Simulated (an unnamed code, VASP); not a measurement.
## BN: VASP beside the unnamed code

The input INCAR:

```
ALGO = Normal
EDIFF = 1E-6
EDIFFG = -0.01
ENCUT = 520
IBRION = 2
ISIF = 2
ISMEAR = 0
LASPH = True
LCHARG = False
LREAL = False
LWAVE = False
NELM = 80
NSW = 50
PREC = Accurate
SIGMA = 0.05
```

The input KPOINTS:

```
k-points
0
Gamma
  12 12 4
```

The input POSCAR:

```
BN
1.0
    2.3059555345      0.0000000000      0.0000000000
   -1.1529777672      2.1549757989      0.0000000000
    0.0000000000      0.0000000000      6.4952714932
B N
2 2
Direct
    0.3333333333      0.6666666667      0.2500000000
    0.6666666667      0.3333333333      0.7500000000
    0.3333333333      0.6666666667      0.7500000000
    0.6666666667      0.3333333333      0.2500000000
```

Input for the unnamed code:

```yaml
crystal:
  lattice:
    - [2.3059555345, 0.0, 0.0]
    - [-1.1529777672, 2.1549757989, 0.0]
    - [0.0, 0.0, 6.4952714932]
  atoms:
    - { symbol: B, position: [0.3333333333, 0.6666666667, 0.25] }
    - { symbol: B, position: [0.6666666667, 0.3333333333, 0.75] }
    - { symbol: "N", position: [0.3333333333, 0.6666666667, 0.75] }
    - { symbol: "N", position: [0.6666666667, 0.3333333333, 0.25] }
basis:
  ecutwfc: 520.0
kpoints:
  mp_grid: { grid: [12, 12, 4] }
hamiltonian:
  xc: lda
  pseudopotentials: { kind: paw, paw: { folder: soft_1 } }
scf:
  occupations: { method: gaussian, width: 0.05 }
output:
  forces: true
  stress: true
  eigenvalues: true
relax:
  adjacent_minimum: "off"
  f_tol: 0.01
  max_steps: 30
```

Change from the starting cell: normal strain along x -0.0733, normal strain along z +0.0000.

Alike in both runs: task relaxation of the atoms; functional LDA; k mesh 12 × 12 × 4; occupations gaussian, width 0.05 eV; no spin polarisation.

|  | VASP | unnamed code |
| --- | --- | --- |
| version | VASP 6.6.1 | unnamed code |
| potentials or method | VASP PAW LDA potentials, release 64 (B, N) | scalar-relativistic, plane waves, PAW |
| plane-wave cutoff (eV) | 520 | 520 |
| valence electrons in the cell | 16 | 16 |

```tsv
	VASP	unnamed code	unnamed code less VASP
gap on the k mesh at the Fermi level, each at its own relaxed structure (eV)	3.58	3.77	+0.187
```

The unnamed code warns that its potentials were made for another functional, while VASP's fit it. LDA's correlation is that of Perdew and Zunger in VASP and of Perdew and Wang (1992) in the unnamed code. The unnamed code's warnings: stress scf threshold loose.

Cost of the runs:

|  | VASP | unnamed code |
| --- | --- | --- |
| wall time | not given | 11 s |
| run on | 1 core | 1 thread |
| processor | AMD EPYC 9R45 (Zen 5) | Intel Xeon 6975P-C (Granite Rapids) |
| launch command | `mpirun -np 1 vasp_std > vasp.out` | `dft run input.yaml --threads 1 --pin off --max-ram 2048MiB --backend cpu --events-out ev --progress --plain --runs-dir out` |

Each time is that of a single run on a host shared with other jobs, which can slow it. The unnamed code's time covers its whole relaxation, of 6 steps. The unnamed code was a development build.
